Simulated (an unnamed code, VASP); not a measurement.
Al4VN2 in VASP and in the unnamed code

The input INCAR:

```
SYSTEM = Al4VN2
  ALGO = Normal
  EDIFF = 1E-6
  ENCUT = 520
  GGA = PE
  ISIF = 2
  ISMEAR = 0
  LASPH = .TRUE.
  LCHARG = .FALSE.
  LREAL = .FALSE.
  LWAVE = .FALSE.
  NBANDS = 26
  NELM = 60
  PREC = Accurate
  SIGMA = 0.2
```

KPOINTS

```
k-points
0
G
  12 12 2
  0 0 0
```

Contents of POSCAR:

```
Al4VN2
1.0
    2.9999686467      0.0000000000      0.0000000000
   -1.4999843234      2.5980490586      0.0000000000
    0.0000000000      0.0000000000     12.0776536386
Al V N
4 1 2
Direct
    0.6666666667      0.3333333333      0.3842218887
    0.3333333333      0.6666666667      0.1669054312
    0.3333333333      0.6666666667      0.6157781113
    0.6666666667      0.3333333333      0.8330945688
    1.0000000000      0.0000000000      0.0000000000
    0.3333333333      0.6666666667      0.3231275700
    0.6666666667      0.3333333333      0.6768724300
```

Input for the unnamed code:

```yaml
crystal:
  lattice:
    - [2.9999686467, 0.0, 0.0]
    - [-1.4999843234, 2.5980490586, 0.0]
    - [0.0, 0.0, 12.0776536386]
  atoms:
    - { symbol: Al, position: [0.6666666667, 0.3333333333, 0.3842218887] }
    - { symbol: Al, position: [0.3333333333, 0.6666666667, 0.1669054312] }
    - { symbol: Al, position: [0.3333333333, 0.6666666667, 0.6157781113] }
    - { symbol: Al, position: [0.6666666667, 0.3333333333, 0.8330945688] }
    - { symbol: V, position: [1.0, 0.0, 0.0] }
    - { symbol: "N", position: [0.3333333333, 0.6666666667, 0.32312757] }
    - { symbol: "N", position: [0.6666666667, 0.3333333333, 0.67687243] }
basis:
  ecutwfc: 420
kpoints:
  mp_grid: { grid: [12, 12, 2] }
hamiltonian:
  xc: pbe
scf:
  occupations: { method: gaussian, width: 0.2 }
  lower_state_search: "off"
output:
  forces: true
  stress: true
  eigenvalues: true
```

Alike in both runs: task single point; functional PBE; k mesh 12 × 12 × 2; occupations gaussian, width 0.2 eV; no spin polarisation.

```csv
,VASP,unnamed code
version,VASP 6.6.1,unnamed code
potentials or method,"VASP PAW PBE potentials, release 64 (Al, V_sv, N)","scalar-relativistic, plane waves, PAW"
plane-wave cutoff (eV),520,420
valence electrons in the cell,35,35
```

VASP gave:

- gap on the k mesh at the Fermi level (eV): none
- pressure (GPa): -0.1
- traceless stress, the component that is largest in VASP (GPa): -0.11
- rms of the force components (eV/Å): 0.017

Which values does the unnamed code return?

gap on the k mesh at the Fermi level (eV): none; pressure (GPa): 0.0; traceless stress, the component that is largest in VASP (GPa): -0.03; rms of the force components (eV/Å): 0.011.

Atom by atom the forces differ by 0.007 eV/Å (rms over components). A gap of «none» marks a metal or a gap that the smearing closes.

Cost of the runs:

|  | VASP | unnamed code |
| --- | --- | --- |
| wall time | not given | 8 s |
| run on | 1 core | 1 thread |
| processor | Intel Xeon 8259CL | Intel Xeon Platinum 8259CL (Skylake/Cascade Lake) |
| launch command | `mpirun -np 1 vasp_std > vasp.out` | `dft run input.yaml --threads 1 --pin off --max-ram 2560MiB --backend cpu --events-out ev --progress --plain --runs-dir out` |

Each time is that of a single run on a host shared with other jobs, which can slow it. A run may also have computed things that aren't shown. The unnamed code was a development build. These times show the scale of the cost.
